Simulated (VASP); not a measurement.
## Ti2AlC: relaxation of cell and atoms with LDA

Crystal: Ti2AlC.

```
Ti Al C
1.0
     3.01462    0.00000    0.00000
    -1.50731    2.61074    0.00000
     0.00000    0.00000   13.51163
Ti Al C
4 2 2
Direct
  0.33333 0.66667 0.08345
  0.66667 0.33333 0.58345
  0.66667 0.33333 0.91655
  0.33333 0.66667 0.41655
  0.33333 0.66667 0.75000
  0.66667 0.33333 0.25000
  0.00000 0.00000 0.00000
  0.00000 0.00000 0.50000
```

```yaml
Program: VASP 6.6.1
Task: relaxation of cell and atoms
Functional: LDA
Potentials_or_basis: VASP PAW LDA potentials, release 64 (Ti_sv, Al, C)
Cutoff: 600 eV
k_mesh: 12 × 12 × 4
Occupations: fermi-dirac, width 0.15 eV
Spin: no spin polarisation
Dipole_correction: no
Further_INCAR_settings: ALGO = Normal; EDIFF = 1e-07; IBRION = 2; EDIFFG = -0.001; NSW = 80; ISIF = 3
```

* Relaxed volume: 13.31 Å³/atom
* Relaxed cell: a = 3.015 Å, b = 3.015 Å, c = 13.527 Å, α = 90.00°, β = 90.00°, γ = 120.00°
* Space group after relaxing (to 0.1 Å): P6_3/mmc (No. 194)
* Energy gained by relaxing: 0.2 meV/atom
* Ionic steps: 7
* Pressure after relaxing: 0.0 GPa
* Band gap on the k mesh: zero (bands 31 and 32 overlap by 1.74 eV)

The path:
| step | energy change (eV) | largest force (eV/Å) | pressure (GPa) | volume (Å³) |
| --- | --- | --- | --- | --- |
| 1 | 0.0000 | 0.1338 | 0.53 | 106.34 |
| 2 | 0.0004 | 0.0949 | -0.99 | 107.02 |
| 3 | -0.0014 | 0.0261 | -0.18 | 106.65 |
| 4 | -0.0016 | 0.0033 | -0.01 | 106.49 |
| 5 | -0.0016 | 0.0024 | 0.00 | 106.48 |
| 6 | -0.0016 | 0.0009 | 0.00 | 106.47 |
| 7 | -0.0016 | 0.0001 | 0.00 | 106.47 |

Final structure:
```cif
data_structure
_symmetry_space_group_name_H-M 'P 1'
_symmetry_Int_Tables_number 1
_cell_length_a 3.0147
_cell_length_b 3.0147
_cell_length_c 13.5273
_cell_angle_alpha 90.000
_cell_angle_beta 90.000
_cell_angle_gamma 120.000
_cell_volume 106.47
loop_
_atom_site_label
_atom_site_type_symbol
_atom_site_fract_x
_atom_site_fract_y
_atom_site_fract_z
_atom_site_occupancy
Ti1 Ti 0.33333 0.66667 0.08381 1
Ti2 Ti 0.66667 0.33333 0.58381 1
Ti3 Ti 0.66667 0.33333 0.91619 1
Ti4 Ti 0.33333 0.66667 0.41619 1
Al1 Al 0.33333 0.66667 0.75000 1
Al2 Al 0.66667 0.33333 0.25000 1
C1 C 0.00000 0.00000 0.00000 1
C2 C 0.00000 0.00000 0.50000 1
```

Levels at points of the mesh, in eV from the Fermi level:
| k point | band 29 | band 30 | band 31 | band 32 | band 33 | band 34 | band 35 | band 36 |
| --- | --- | --- | --- | --- | --- | --- | --- | --- |
| (0.00, 0.00, 0.00) | 0.39 | 0.69 | 0.93 | 0.93 | 0.95 | 0.95 | 1.91 | 1.91 |
| (0.50, 0.00, 0.00) | -1.36 | -1.33 | -0.69 | -0.67 | 1.72 | 2.22 | 2.32 | 2.56 |
| (0.00, 0.00, 0.50) | 0.56 | 0.56 | 0.94 | 0.94 | 0.94 | 0.94 | 1.93 | 1.93 |
| (0.50, 0.00, 0.50) | -1.33 | -1.33 | -0.68 | -0.68 | 1.99 | 1.99 | 2.43 | 2.43 |

It took 18 min on 1 thread of Oxide Virtual Turin-like Processor, on a shared host, peak memory 0.33 GiB.
